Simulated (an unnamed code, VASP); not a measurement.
## Si2BBr: VASP beside the unnamed code

```
Si B Br
1.0
     4.50256    0.00000    0.00000
     0.00000    4.50256    0.00000
     0.00000    0.00000    3.49851
Si B Br
2 1 1
Direct
  0.50000 0.00000 0.39526
  0.00000 0.50000 0.39526
  0.00000 0.00000 0.18681
  0.50000 0.50000 0.46544
```

Alike in both runs: task relaxation of cell and atoms; functional PBE; k mesh 4 × 4 × 6; occupations gaussian, width 0.1 eV; no spin polarisation.

|  | VASP | unnamed code |
| --- | --- | --- |
| version | VASP 6.6.1 | unnamed code |
| potentials or method | VASP PAW PBE potentials, release 64 (Si, B, Br) | scalar-relativistic, plane waves, PAW |
| plane-wave cutoff (eV) | 600 | 420 |
| valence electrons in the cell | 18 | 18 |

The unnamed code gave:

```
gap on the k mesh at the Fermi level, each at its own relaxed structure (eV)  : 0.43
relaxed volume (Å³/atom)                                                      : 22.28
relaxed length of the cell vector where the two differ most in proportion (Å) : 6.081
```

Question: Which values does VASP return?

Answer: gap on the k mesh at the Fermi level, each at its own relaxed structure (eV): 0.36; relaxed volume (Å³/atom): 21.11; relaxed length of the cell vector where the two differ most in proportion (Å): 5.760.

One of these differences is far larger than is usual between the two programs; its cause wasn't traced.

Noted on VASP's run: the volume moved by over 15 %.

Wall times: PBE cell relaxation in the unnamed code, 58 s on one thread of Intel Xeon 6975P-C (Granite Rapids). Each time covers all that its run computed. The hosts were shared, so the times are rough. The unnamed code was a development build.
